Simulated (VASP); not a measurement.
Write the native input for VASP 6.6.1 that does the following.

```
Task                   : relaxation of cell and atoms
Functional             : PBE
Potentials or basis    : VASP PAW PBE potentials, release 64 (Ga_d, P)
Cutoff                 : 500 eV
k mesh                 : 14 × 14 × 14
Occupations            : fermi-dirac, width 0.1 eV
Spin                   : no spin polarisation
Target pressure        : 120 GPa
Dipole correction      : no
Further INCAR settings : ALGO = Normal; EDIFF = 1e-07; IBRION = 2; EDIFFG = -0.005; NSW = 60; ISIF = 3
```

The structure of GaP (zincblende type) lies in POSCAR:

```
GaP
1.0
    0.0000000000      2.2522514080      2.2522514080
    2.2522514080      0.0000000000      2.2522514080
    2.2522514080      2.2522514080      0.0000000000
Ga P
1 1
Direct
    0.0000000000      0.0000000000      0.0000000000
    0.2500000000      0.2500000000      0.2500000000
```

These files were run (other wordings do the same):

INCAR

```
SYSTEM = GaP
  ALGO = Normal
  EDIFF = 1E-7
  EDIFFG = -0.005
  ENCUT = 500
  GGA = PE
  GGA_COMPAT = .False.
  IBRION = 2
  ISIF = 3
  ISMEAR = -1
  LASPH = .True.
  LCHARG = .False.
  LREAL = .False.
  LWAVE = .False.
  NELM = 120
  NELMIN = 4
  NSW = 60
  PREC = Accurate
  PSTRESS = 1200.0
  SIGMA = 0.1
```

KPOINTS

```
k-points
0
Gamma
  14 14 14
  0 0 0
```

Potentials or basis: VASP PAW PBE potentials, release 64 (Ga_d, P).

Command:

```console
$ cat potpaw_PBE.64/Ga_d/POTCAR potpaw_PBE.64/P/POTCAR > POTCAR
$ mpirun -np 1 vasp_std > vasp.out
```

Results of the run:

The relaxed volume is 12.42 Å³/atom. The relaxed cell is a = 3.275 Å, b = 3.275 Å, c = 3.275 Å, α = 60.00°, β = 60.00°, γ = 60.00° and the space group after relaxing (to 0.1 Å) is F-43m (No. 216). The energy change on relaxing (the run minimises the enthalpy) is -880.6 meV/atom and the ionic steps are 16. The pressure after relaxing is 120.0 GPa and the band gap on the k mesh is 0.16 eV (least direct gap 3.20 eV).

Caveat: the cell is relaxed towards a set pressure, so the run minimises the enthalpy, not the energy; semilocal functionals underestimate gaps, and a narrow one can read as zero.

Wall time 110 s on 1 thread of Intel Xeon 8259CL, on a shared host, peak memory 0.17 GiB.
